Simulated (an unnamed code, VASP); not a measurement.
**One calculation of HfO2, two programs**

Contents of INCAR:

```
SYSTEM = HfO2
PREC = Accurate
ENCUT = 520
EDIFF = 1E-6
ISMEAR = 0
SIGMA = 0.02
LREAL = .FALSE.
LASPH = .TRUE.
NELM = 120
ALGO = Normal
ISIF = 2
LWAVE = .FALSE.
LCHARG = .FALSE.
LDIPOL = .TRUE.
IDIPOL = 3
DIPOL = 0.5 0.5 0.500
GGA = PE
IVDW = 12
NBANDS = 18
GGA_COMPAT = .FALSE.
NELMDL = -8
```

The input KPOINTS:

```
regular mesh
0
G
  9 9 1
  0 0 0
```

Contents of POSCAR:

```
HfO2
1.0
    2.9830000000      0.0000000000      0.0000000000
   -1.4915000000      2.5833537795      0.0000000000
    0.0000000000      0.0000000000     32.0000000000
Hf O
1 2
Direct
    0.0000000000      0.0000000000      0.5000000000
    0.3333333333      0.6666666667      0.5293750000
    0.6666666667      0.3333333333      0.4706250000
```

Input for the unnamed code:

```yaml
crystal:
  lattice:
    - [2.983, 0.0, 0.0]
    - [-1.4915, 2.5833537795, 0.0]
    - [0.0, 0.0, 32.0]
  atoms:
    - { symbol: Hf, position: [0.0, 0.0, 0.5] }
    - { symbol: O, position: [0.3333333333, 0.6666666667, 0.529375] }
    - { symbol: O, position: [0.6666666667, 0.3333333333, 0.470625] }
  periodic: [true, true, false]
basis:
  ecutwfc: 420
kpoints:
  mp_grid: { grid: [9, 9, 1] }
hamiltonian:
  xc: pbe
  pseudopotentials: { kind: paw, paw: { folder: soft_1 } }
  dispersion: d3bj
scf:
  occupations: { method: gaussian, width: 0.02 }
output:
  forces: true
  stress: true
  eigenvalues: true
```

Alike in both runs: task single point; functional PBE; dispersion D3(BJ); k mesh 9 × 9 × 1; occupations gaussian, width 0.02 eV; no spin polarisation.

|  | VASP | unnamed code |
| --- | --- | --- |
| version | VASP 6.6.1 | unnamed code |
| potentials or method | VASP PAW PBE potentials, release 64 (Hf_pv, O), cutoff 520 eV | scalar-relativistic, plane waves, PAW |
| valence electrons in the cell | 22 | 38 |

```csv
,VASP,unnamed code,unnamed code less VASP
gap on the k mesh at the Fermi level (eV),5.63,5.54,-0.090
least direct gap on the mesh (eV),5.92,5.84,-0.079
rms of the force components (eV/Å),1.725,1.850,+0.1253
```

Atom by atom the forces differ by 0.125 eV/Å (rms over components). VASP's potentials hold 22 valence electrons a cell and the unnamed code's 38, so a difference there can come from the potentials and not from the codes.

Neither program's run includes spin-orbit coupling.

Run times:

|  | unnamed code | VASP |
| --- | --- | --- |
| wall time | 5.1 s | not given |
| run on | 1 thread | 1 core |
| processor | Arm Neoverse V2 | Intel Xeon 6975P-C (Granite Rapids) |
| launch command | `dft run input.yaml --threads 1 --pin off --max-ram 3072MiB --backend cpu --events-out ev --progress --plain --runs-dir out` | `mpirun -np 1 vasp_std > vasp.out` |

Each run was timed once on a shared host, so it is rough. A time includes anything else that the run computed. The unnamed code was a development build. These times show the scale of the cost.
